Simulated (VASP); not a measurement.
A run of VASP 6.6.1:

File INCAR:

```
SYSTEM = MoSeS
PREC = Accurate
ENCUT = 400
EDIFF = 1E-6
ISMEAR = 0
SIGMA = 0.04
LREAL = .False.
LASPH = .True.
NELM = 120
ALGO = Normal
ISIF = 2
LWAVE = .False.
LCHARG = .False.
LDIPOL = .True.
IDIPOL = 3
DIPOL = 0.5 0.5 0.646
GGA = PS
IVDW = 13
NBANDS = 20
GGA_COMPAT = .False.
NELMDL = -8
```

The input KPOINTS:

```
Automatic mesh
0
Gamma
  12 12 1
  0 0 0
```

POSCAR

```
MoSeS
1.0
    3.1854289375      0.0000000000      0.0000000000
   -1.5927144687      2.7586623818      0.0000000000
    0.0000000000      0.0000000000     25.1626816510
S Mo Se
1 1 1
Direct
    0.3333333333      0.6666666667      0.5815545351
    0.6666666667      0.3333333333      0.6436939129
    0.3333333333      0.6666666667      0.7114532585
```

Potentials or basis: VASP PAW PBE potentials, release 64 (S, Mo_sv, Se).

Command:

```console
$ cat potpaw_PBE.64/S/POTCAR potpaw_PBE.64/Mo_sv/POTCAR potpaw_PBE.64/Se/POTCAR > POTCAR
$ mpirun -np 1 vasp_std > vasp.out
```

Hardware: 1 thread of Intel(R) Xeon(R) 6975P-C (Granite Rapids) (shared host).

Question: How long does it take, and how much memory?

Answer: Wall time 74 s on 1 thread of Intel(R) Xeon(R) 6975P-C (Granite Rapids), with other jobs on the host, peak memory 0.29 GiB. Counts: scf iterations 26, k points 19.
